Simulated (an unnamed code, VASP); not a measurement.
**Al4O: VASP beside the unnamed code**

```
Al O
1.0
     4.59291   -2.78474    0.00000
     4.59291    2.78474    0.00000
    -1.58780    0.00000    8.09374
Al O
8 2
Direct
  0.46418 0.95580 0.67779
  0.53993 0.06569 0.37867
  0.95580 0.46418 0.67779
  0.06569 0.53993 0.37867
  0.45560 0.45560 0.67456
  0.56441 0.56441 0.38795
  0.97981 0.97981 0.79822
  0.05864 0.05864 0.21892
  0.02915 0.02915 0.00931
  0.88629 0.88629 0.29789
```

Change from the starting cell: the structure that the rattled cell fell into.

Alike in both runs: task relaxation of cell and atoms; functional PBE; k mesh 8 × 8 × 6; occupations gaussian, width 0.1 eV; no spin polarisation.

```csv
,VASP,unnamed code
version,VASP 6.6.1,unnamed code
potentials or method,"VASP PAW PBE potentials, release 64 (Al, O), cutoff 600 eV","scalar-relativistic, plane waves, PAW"
valence electrons in the cell,36,36
```

```tsv
	VASP	unnamed code	unnamed code less VASP
gap on the k mesh at the Fermi level, each at its own relaxed structure (eV)	none	none	-
relaxed volume (Å³/atom)	20.67	20.70	+0.027
relaxed length of the cell vector where the two differ most (Å)	8.258	8.265	+0.0062
```

A gap of «none» marks a metal or a gap that the smearing closes.

How long it took:

|  | VASP | unnamed code |
| --- | --- | --- |
| wall time | not given | 99 s |
| run on | 1 core | 1 thread |
| processor | virtual AMD Turin | AMD EPYC 9R45 (Zen 5) |
| launch command | `mpirun -np 1 vasp_std > vasp.out` | `dft run input.yaml --threads 1 --pin off --max-ram 2560MiB --backend cpu --events-out ev --progress --plain --runs-dir out` |

Each time is that of a single run on a shared host, so it is rough. The unnamed code's time covers its whole relaxation, of 6 steps. The unnamed code was a development build. These times show the scale of the cost.
